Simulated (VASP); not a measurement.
A run of VASP 6.6.1 is set up as follows.

Contents of INCAR:

```
SYSTEM = Li
PREC     = Accurate       ! precision mode
ENCUT    = 600            ! plane-wave cutoff, eV
EDIFF    = 1E-6           ! SCF threshold, eV
ISMEAR   = -1             ! smearing method
SIGMA    = 0.08           ! smearing width, eV
LREAL    = .FALSE.        ! projectors in reciprocal space
LASPH    = .TRUE.         ! aspherical terms in the spheres
NELM     = 80             ! most SCF steps
ALGO     = Normal         ! electronic algorithm
ISIF     = 3              ! what is computed and relaxed
LWAVE    = .FALSE.        ! write WAVECAR
LCHARG   = .FALSE.        ! write CHGCAR
IBRION   = 2              ! ionic algorithm
NSW      = 60             ! ionic steps
EDIFFG   = -0.005         ! ionic threshold
PSTRESS  = 56.0
```

Contents of KPOINTS:

```
regular mesh
0
G
  10 10 6
  0 0 0
```

File POSCAR:

```
Li
1.0
    3.6384465377      0.0000000000      0.0000000000
   -1.8192232689      3.1509871320      0.0000000000
    0.0000000000      0.0000000000      5.1665940836
Li
4
Direct
    0.0000000000      0.0000000000      0.0000000000
    0.0000000000      0.0000000000      0.5000000000
    0.3333333333      0.6666666667      0.2500000000
    0.6666666667      0.3333333333      0.7500000000
```

Potentials or basis: VASP PAW LDA potentials, release 64 (Li_sv).

Launch:

```console
$ cat potpaw_LDA.64/Li_sv/POTCAR > POTCAR
$ mpirun -np 1 vasp_std > vasp.out
```

Task: Estimate the band gap on the k mesh.

Result: Zero (bands 6 and 7 overlap by 2.40 eV).

Task: What does it give for the relaxed cell?

Result: a = 3.078 Å, b = 3.078 Å, c = 6.742 Å, α = 90.00°, β = 90.00°, γ = 120.00°.

Task: Predict the relaxed volume.

Result: 13.83 Å³/atom.

Task: Estimate the space group after relaxing (to 0.1 Å).

Result: P6_3/mmc (No. 194).

The path:
| step | energy change (eV) | largest force (eV/Å) | pressure (GPa) | volume (Å³) |
| --- | --- | --- | --- | --- |
| 1 | 0.0000 | 0.0000 | 5.80 | 59.23 |
| 2 | -0.0369 | 0.0000 | 5.62 | 59.38 |
| 3 | -0.1384 | 0.0000 | 5.25 | 59.69 |
| 4 | -0.2930 | 0.0000 | 4.76 | 59.76 |
| 5 | -0.3259 | 0.0000 | 2.88 | 57.87 |
| 6 | -0.3743 | 0.0000 | 4.12 | 59.18 |
| 7 | -0.3694 | 0.0000 | 3.43 | 58.48 |
| 8 | -0.3798 | 0.0000 | 3.75 | 58.82 |
| 9 | -0.1882 | 0.0000 | 7.11 | 53.00 |
| 10 | -0.2806 | 0.0000 | 5.59 | 55.32 |

Caveat: the cutoff is under 1.25 times the usual one of these potentials, so pressure, stress and relaxed cells hold a basis-set (Pulay) error; the cell is relaxed towards a set pressure, so the run minimises the enthalpy, not the energy; a cell axis changed by over 15 % at a fixed basis, so the end point is rough.

Time and hardware: the LDA cell relaxation behind this (4 atoms in its input) needed 88 s on one MPI rank of Intel Xeon 6975P-C (Granite Rapids). The host was shared with other jobs.
